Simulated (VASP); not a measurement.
A run of VASP 6.6.1 is set up as follows.

The input INCAR:

```
ALGO = Normal ; DIPOL = 0.5 0.5 0.499
EDIFF = 1E-6 ; ENCUT = 400
GGA = PS ; GGA_COMPAT = F
IDIPOL = 3 ; ISIF = 2
ISMEAR = 0 ; IVDW = 12
LASPH = T ; LCHARG = F
LDIPOL = T ; LREAL = F
LWAVE = F ; NBANDS = 35
NELM = 120 ; NELMDL = -8
PREC = Accurate ; SIGMA = 0.04
```

KPOINTS

```
k-points
0
Gamma
  12 12 1
```

POSCAR

```
MoWSeS3
1.0
    3.1489956712      0.0000000000      0.0000000000
   -1.5744978356      2.7271102477      0.0000000000
    0.0000000000      0.0000000000     24.5200000000
S Mo W Se
3 1 1 1
Direct
    0.6666666667      0.3333333333      0.3023186808
    0.6666666667      0.3333333333      0.4288257565
    0.6666666667      0.3333333333      0.5662573455
    0.3333333333      0.6666666667      0.3656317404
    0.3333333333      0.6666666667      0.6294245422
    0.6666666667      0.3333333333      0.6997931581
```

Potentials or basis: VASP PAW PBE potentials, release 64 (S, Mo_sv, W_sv, Se).

Run with:

```console
$ cat potpaw_PBE.64/S/POTCAR potpaw_PBE.64/Mo_sv/POTCAR potpaw_PBE.64/W_sv/POTCAR potpaw_PBE.64/Se/POTCAR > POTCAR
$ mpirun -np 1 vasp_std > vasp.out
```

**Question.** What does it give for the dispersion energy per atom?

**Answer.** -0.317 eV.

**Question.** What does it give for the band gap on the k mesh?

**Answer.** 1.36 eV (least direct gap 1.55 eV).

Forces in eV/Å, atoms in the order of the input:
```
S    0.000  0.000 -0.006
S    0.000  0.000  0.005
S    0.000  0.000 -0.029
Mo   0.000  0.000  0.000
W    0.000  0.000 -0.035
Se   0.000  0.000  0.065
```

Caveat: the PAW data sets were made with another functional, which shifts forces and pressure a little; spin-orbit coupling is left out, which moves the levels of the heavy elements.

The PBEsol+D3(BJ) single point behind this (6 atoms in its input) took 2.7 min on one MPI rank of Intel Xeon 8481C. The host was shared with other jobs, which can slow a run.
